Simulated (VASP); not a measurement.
Write the native input for VASP 6.6.1 that does the following.

* Task: single point
* Functional: PBEsol
* Potentials or basis: VASP PAW PBE potentials, release 64 (Fe_sv)
* Cutoff: 690 eV
* k mesh: 12 × 12 × 7
* Occupations: fermi-dirac, width 0.05 eV
* Spin: no spin polarisation
* Dipole correction: no
* Further INCAR settings: ALGO = Normal; EDIFF = 1e-06; NBANDS = 23

The structure of Fe lies in POSCAR:

```
Fe
1.0
    2.4341575853      0.0000000000      0.0000000000
   -1.2170787927      2.1080423057      0.0000000000
    0.0000000000      0.0000000000      3.8419344700
Fe
2
Direct
    0.6666666667      0.3333333333      0.7500000000
    0.3333333333      0.6666666667      0.2500000000
```

This isn't the form of Fe at room conditions, which is bcc.

The input as run:

INCAR

```
PREC = Accurate
ENCUT = 690
EDIFF = 1E-6
ISMEAR = -1
SIGMA = 0.05
LREAL = F
LASPH = T
NELM = 120
ALGO = Normal
ISIF = 2
LWAVE = F
LCHARG = F
GGA = PS
NBANDS = 23
GGA_COMPAT = F
```

KPOINTS

```
regular mesh
0
Gamma
  12 12 7
```

Potentials or basis: VASP PAW PBE potentials, release 64 (Fe_sv).

Launch:

```bash
$ cat potpaw_PBE.64/Fe_sv/POTCAR > POTCAR
$ mpirun -np 1 vasp_std > vasp.out
```

It gave:

The pressure is -3.4 GPa and the band gap on the k mesh is zero (bands 16 and 17 overlap by 1.87 eV).

Caveat: the cell stands under tension; the PAW data sets were made with another functional, which shifts forces and pressure a little; the run has no spin polarisation.

Wall time 24 s on 1 thread of AMD EPYC 9R45 (Zen 5), with other jobs on the host, peak memory 0.14 GiB.
